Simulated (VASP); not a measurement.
Sr2ZrWO6 (a cell with a defect): single point with PBEsol

System: Sr2ZrWO6 (a cell with a defect).

```
Sr W Zr O
1.0
     8.26000    0.00000    0.00000
     0.00000    4.13000    0.00000
     0.00000    0.00000    4.13000
Sr W Zr O
2 1 1 6
Direct
  0.98847 0.97830 0.96473
  0.50382 0.99589 0.01560
  0.24855 0.48241 0.51070
  0.74847 0.47845 0.53256
  0.24711 0.50252 0.00962
  0.75131 0.52073 0.99843
  0.99921 0.51105 0.47542
  0.50085 0.49937 0.49435
  0.25977 0.01477 0.50740
  0.73997 0.99302 0.48248
```

```
Program             : VASP 6.6.1
Task                : single point
Functional          : PBEsol
Potentials or basis : VASP PAW PBE potentials, release 64 (Sr_sv, W_sv, Zr_sv, O)
Cutoff              : 520 eV
k mesh              : 2 × 2 × 2, shifted
Occupations         : fermi-dirac, width 0.05 eV
Spin                : no spin polarisation
```

```yaml
Largest_force: 5.795 eV/Å
```

Forces in eV/Å, atoms in the order of the input:
```
Sr  -1.145 -0.090  0.703
Sr   1.285 -0.214  0.179
W    0.796 -0.199 -0.536
Zr  -0.257  1.122 -2.687
O    0.066 -0.344 -0.704
O    0.081 -0.637  1.135
O    5.385 -0.183  0.752
O   -5.792  0.060  0.185
O   -0.790  0.585  0.222
O    0.371 -0.099  0.752
```

Levels at points of the mesh, in eV from the Fermi level:
| k point | band 36 | band 37 | band 38 | band 39 | band 40 | band 41 | band 42 | band 43 | band 44 | band 45 |
| --- | --- | --- | --- | --- | --- | --- | --- | --- | --- | --- |
| (0.25, 0.25, 0.25) | -1.95 | -1.46 | -1.36 | -1.13 | -0.47 | 0.47 | 0.79 | 0.93 | 4.32 | 4.49 |

Run time: 39 s on 1 thread of Intel Xeon 8481C, on a shared host, peak memory 0.25 GiB.

Caveat: the k points lie up to 0.76 Å⁻¹ apart; the cell carries a net charge on a neutralising background, which shifts energy and pressure; the cell is charged against a uniform background, so pressure and absolute levels hang on convention; the PAW data sets were made with another functional, which shifts forces and pressure a little; spin-orbit coupling is left out, which moves the levels of the heavy elements.
